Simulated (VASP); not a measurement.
Te, 1 atom in the cell. Symmetry: Im-3m, No. 229, cubic system. The conventional cell has a = 3.774 Å, b = 3.774 Å, c = 3.774 Å, α = 90.00°, β = 90.00°, γ = 90.00°. Within 4.3 Å of Te (site symmetry m-3m) lie 14 Te at 3.27 to 3.77 Å.  This cell differs from its parent crystal: volume scaled by 0.9405.

```yaml
Program: VASP 6.6.1
Task: single point
Functional: PBE
Potentials_or_basis: VASP PAW PBE potentials, release 64 (Te)
Cutoff: 520 eV
k_mesh: 14 × 14 × 14
Occupations: fermi-dirac, width 0.05 eV
Spin: no spin polarisation
Dipole_correction: no
Further_INCAR_settings: ALGO = Normal; EDIFF = 1e-06; NBANDS = 9
```

Potentials or basis: VASP PAW PBE potentials, release 64 (Te).

Launch:

```console
$ cat potpaw_PBE.64/Te/POTCAR > POTCAR
$ mpirun -np 1 vasp_std > vasp.out
```

Hardware: 1 thread of Intel(R) Xeon(R) 6975P-C (Granite Rapids), with other jobs on the host.

Question: Estimate the wall time of this run.

Answer: Wall time 4.8 s on 1 thread of Intel(R) Xeon(R) 6975P-C (Granite Rapids) (shared host), peak memory 0.15 GiB. Counts: scf iterations 10, k points 104.
